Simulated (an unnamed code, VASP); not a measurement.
**Two plane-wave programs on HfS2**

```
CELL_PARAMETERS angstrom
3.83600 0.00000 0.00000
-1.91800 3.32207 0.00000
0.00000 0.00000 32.00000
ATOMIC_POSITIONS crystal
Hf 0.00000 0.00000 0.50000
S 0.33333 0.66667 0.54548
S 0.66667 0.33333 0.45452
```

Alike in both runs: task single point; functional PBE; dispersion D3(BJ); k mesh 9 × 9 × 1; occupations gaussian, width 0.02 eV; no spin polarisation.

```csv
,VASP,unnamed code
version,VASP 6.6.1,unnamed code
potentials or method,"VASP PAW PBE potentials, release 64 (Hf_pv, S), cutoff 400 eV","scalar-relativistic, plane waves, PAW"
valence electrons in the cell,22,38
```

The unnamed code gave:

```
gap on the k mesh at the Fermi level (eV) : 1.59
least direct gap on the mesh (eV)         : 2.10
rms of the force components (eV/Å)        : 0.454
```

Problem. Estimate VASP's values.

Solution. gap on the k mesh at the Fermi level (eV): 1.59; least direct gap on the mesh (eV): 2.10; rms of the force components (eV/Å): 0.482.

Atom by atom the forces differ by 0.028 eV/Å (rms over components). VASP's potentials hold 22 valence electrons a cell and the unnamed code's 38, so a difference there can come from the potentials and not from the codes.

Neither program's run includes spin-orbit coupling.

Time and hardware:

|  | VASP | unnamed code |
| --- | --- | --- |
| wall time | not given | 6.7 s |
| run on | 1 core | 1 thread |
| processor | Intel Xeon Platinum 8375C (Ice Lake) | Arm Neoverse V2 |
| launch command | `mpirun -np 1 vasp_std > vasp.out` | `dft run input.yaml --threads 1 --pin off --max-ram 3072MiB --backend cpu --events-out ev --progress --plain --runs-dir out` |

Each run was timed once on a host shared with other jobs, which can slow it. A time includes anything else that the run computed. The unnamed code was a development build. These times show the scale of the cost.
